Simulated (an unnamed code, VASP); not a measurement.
## One calculation of TiTe2, two programs

Contents of INCAR:

```
PREC = Accurate
ENCUT = 520
EDIFF = 1E-6
ISMEAR = 0
SIGMA = 0.1
LREAL = False
LASPH = True
NELM = 100
ALGO = Normal
ISIF = 2
LWAVE = False
LCHARG = False
GGA = PE
NBANDS = 33
```

The input KPOINTS:

```
regular mesh
0
Gamma
  3 3 4
```

File POSCAR:

```
TiTe2
1.0
    6.2159708800      0.0000000000      0.0000000000
   -3.1079854400      5.3831886900      0.0000000000
    0.0000000000      0.0000000000      5.4706569800
Ti Te
2 4
Direct
    0.3333333300      0.6666666700      0.2500000000
    0.6666666700      0.3333333300      0.7500000000
    0.0000000000      0.0000000000      0.0000000000
    0.0000000000      0.0000000000      0.5000000000
    0.3333333300      0.6666666700      0.7500000000
    0.6666666700      0.3333333300      0.2500000000
```

Input for the unnamed code:

```yaml
crystal:
  lattice:
    - [6.21597088, 0.0, 0.0]
    - [-3.10798544, 5.38318869, 0.0]
    - [0.0, 0.0, 5.47065698]
  atoms:
    - { symbol: Ti, position: [0.33333333, 0.66666667, 0.25] }
    - { symbol: Ti, position: [0.66666667, 0.33333333, 0.75] }
    - { symbol: Te, position: [0.0, 0.0, 0.0] }
    - { symbol: Te, position: [0.0, 0.0, 0.5] }
    - { symbol: Te, position: [0.33333333, 0.66666667, 0.75] }
    - { symbol: Te, position: [0.66666667, 0.33333333, 0.25] }
basis:
  ecutwfc: 420
kpoints:
  mp_grid: { grid: [3, 3, 4] }
hamiltonian:
  xc: pbe
scf:
  occupations: { method: gaussian, width: 0.1 }
  lower_state_search: "off"
output:
  forces: true
  stress: true
  eigenvalues: true
```

Alike in both runs: task single point; functional PBE; k mesh 3 × 3 × 4; occupations gaussian, width 0.1 eV; no spin polarisation.

|  | VASP | unnamed code |
| --- | --- | --- |
| version | VASP 6.6.1 | unnamed code |
| potentials or method | VASP PAW PBE potentials, release 64 (Ti_sv, Te) | scalar-relativistic, plane waves, PAW |
| plane-wave cutoff (eV) | 520 | 420 |
| valence electrons in the cell | 48 | 88 |

VASP gave:

```
gap on the k mesh at the Fermi level (eV)                     : none
pressure (GPa)                                                : -2.8
traceless stress, the component that is largest in VASP (GPa) : 9.83
```

Q: Estimate the unnamed code's values.

A: gap on the k mesh at the Fermi level (eV): none; pressure (GPa): -2.8; traceless stress, the component that is largest in VASP (GPa): 9.77.

A gap of «none» marks a metal or a gap that the smearing closes. VASP's potentials hold 48 valence electrons a cell and the unnamed code's 88, so a difference there can come from the potentials and not from the codes.

The k mesh is coarse, so the values compare programs but aren't converged. Neither program's run includes spin-orbit coupling.

Time and hardware:

|  | unnamed code | VASP |
| --- | --- | --- |
| wall time | 3.2 s | not given |
| run on | 1 thread | 1 core |
| processor | Intel Xeon 6975P-C (Granite Rapids) | Intel Xeon 8259CL |
| launch command | `dft run input.yaml --threads 1 --pin off --max-ram 2560MiB --backend cpu --events-out ev --progress --plain --runs-dir out` | `mpirun -np 1 vasp_std > vasp.out` |

Each time is that of a single run on a shared host, so it is rough. A time includes anything else that the run computed. The unnamed code was a development build. These times show the scale of the cost.
